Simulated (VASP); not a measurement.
Wanted: the native input for a VASP 6.6.1 run.

| Item | Value |
| --- | --- |
| Task | single point |
| Functional | PBE |
| Potentials or basis | VASP PAW PBE potentials, release 64 (Cm, As) |
| Cutoff | 520 eV |
| k mesh | 4 × 4 × 4 |
| Occupations | gaussian, width 0.05 eV |
| Spin | collinear spin |
| Starting moments | [7.0, 0.0, 0.0, 0.0] μB |
| Dipole correction | no |
| Further INCAR settings | ALGO = Normal; EDIFF = 1e-06; NBANDS = 28 |

The structure of CmAs3 lies in POSCAR:

```
CmAs3
1.0
    4.7044051049      0.0000000000      0.0000000000
    0.0000000000      4.7044051049      0.0000000000
    0.0000000000      0.0000000000      4.7044051049
Cm As
1 3
Direct
    0.0000000000      0.0000000000      0.0000000000
    0.0000000000      0.5000000000      0.5000000000
    0.5000000000      0.5000000000      0.0000000000
    0.5000000000      0.0000000000      0.5000000000
```

These files were run (other wordings do the same):

INCAR

```
SYSTEM = CmAs3
PREC = Accurate ; ENCUT = 520
EDIFF = 1E-6 ; ISMEAR = 0
SIGMA = 0.05 ; LREAL = .False.
LASPH = .True. ; NELM = 150
ALGO = Normal ; ISIF = 2
LWAVE = .False. ; LCHARG = .False.
ISPIN = 2 ; MAGMOM = 7 0 0 0
LORBIT = 11 ; LMAXMIX = 6
GGA = PE ; NBANDS = 28
```

KPOINTS

```
regular mesh
0
Gamma
  4 4 4
  0 0 0
```

Potentials or basis: VASP PAW PBE potentials, release 64 (Cm, As).

The run is started by

```console
$ cat potpaw_PBE.64/Cm/POTCAR potpaw_PBE.64/As/POTCAR > POTCAR
$ mpirun -np 1 vasp_std > vasp.out
```

Results of the run:

* Pressure: -11.9 GPa
* Band gap on the k mesh: zero (filled and empty bands overlap)
* Net moment: 0.98 μB per cell
* Site moments: Cm +1.04; As -0.01 μB
* Valence electrons inside the program's atomic spheres: Cm 16.14; As 2.58

Caveat: the magnetic or orbital state may not be the lowest; the cell stands under tension; spin-orbit coupling is left out, which moves the levels of the heavy elements.

It took 2.8 min on 1 thread of Intel(R) Xeon(R) Platinum 8559C (Emerald Rapids) (shared host), peak memory 0.27 GiB.
